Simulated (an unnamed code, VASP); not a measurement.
CdTe in VASP and in the unnamed code

The input INCAR:

```
  PREC = Accurate
  ENCUT = 520
  EDIFF = 1E-7
  ISMEAR = -1
  SIGMA = 0.02
  LREAL = False
  LASPH = True
  NELM = 60
  ALGO = Normal
  ISIF = 2
  LWAVE = False
  LCHARG = True
  GGA = PE
  LELF = True
  LVHAR = True
  NBANDS = 16
```

File KPOINTS:

```
regular mesh
0
Gamma
  6 6 6
```

File POSCAR:

```
CdTe
1.0
   -0.0793736101      3.2799012452      3.2799012452
    3.2799012452     -0.0793736101      3.2799012452
    3.2005276351      3.2005276351      0.0000000000
Cd Te
1 1
Direct
   -0.0047654386     -0.0047654386      0.0047654386
    0.2547654386      0.2547654386      0.2452345614
```

Input for the unnamed code:

```yaml
crystal:
  lattice:
    - [-0.0793736101, 3.2799012452, 3.2799012452]
    - [3.2799012452, -0.0793736101, 3.2799012452]
    - [3.2005276351, 3.2005276351, 0.0]
  atoms:
    - { symbol: Cd, position: [-0.0047654386, -0.0047654386, 0.0047654386] }
    - { symbol: Te, position: [0.2547654386, 0.2547654386, 0.2452345614] }
kpoints:
  mp_grid: { grid: [6, 6, 6] }
  band_path:
    path:
      - [0.0, 0.0, 0.0]
      - [-0.5, -0.5, 0.0]
      - [-0.375, -0.375, 0.25]
      - [-0.375, 0.0, 0.375]
      - [0.0, 0.0, 0.5]
      - [-0.5, -0.25, 0.25]
    npoints: 1
hamiltonian:
  xc: pbe
scf:
  occupations: { method: fermi_dirac, width: 0.02 }
  n_extra_bands: 4
output:
  forces: true
  stress: true
  eigenvalues: true
  write_density: true
  write_potential: true
  elf: true
  volumetric_format: npy
```

Change from the starting cell: shear_xy strain -4.8%.

Alike in both runs: task single point; functional PBE; k mesh 6 × 6 × 6; occupations fermi-dirac, width 0.02 eV; no spin polarisation.

|  | VASP | unnamed code |
| --- | --- | --- |
| version | VASP 6.6.1 | unnamed code |
| potentials or method | VASP PAW PBE potentials, release 64 (Cd, Te) | plane waves, PAW |
| plane-wave cutoff (eV) | 520 | 420 |
| valence electrons in the cell | 18 | 36 |

```tsv
	VASP	unnamed code	unnamed code less VASP
pressure (GPa)	1.1	1.0	-0.11
traceless stress, the component that is largest in VASP (GPa)	0.91	0.91	-0.004
rms of the force components (eV/Å)	0.003	0.002	-0.0014
```

Atom by atom the forces differ by 0.001 eV/Å (rms over components). VASP's potentials hold 18 valence electrons a cell and the unnamed code's 36, so a difference there can come from the potentials and not from the codes.

Neither program's run includes spin-orbit coupling.

Run times:

|  | VASP | unnamed code |
| --- | --- | --- |
| wall time | not given | 1.4 s |
| run on | 1 core | 4 threads |
| processor | Intel Xeon 8259CL | Intel Xeon 6975P-C (Granite Rapids) |
| launch command | `mpirun -np 1 vasp_std > vasp.out` | `dft run input.yaml --threads 4 --pin off --max-ram 4608MiB --backend cpu --events-out ev --progress --plain --runs-dir out` |

Each run was timed once on a host shared with other jobs, which can slow it. A run may also have computed things that aren't shown. The unnamed code was a development build.
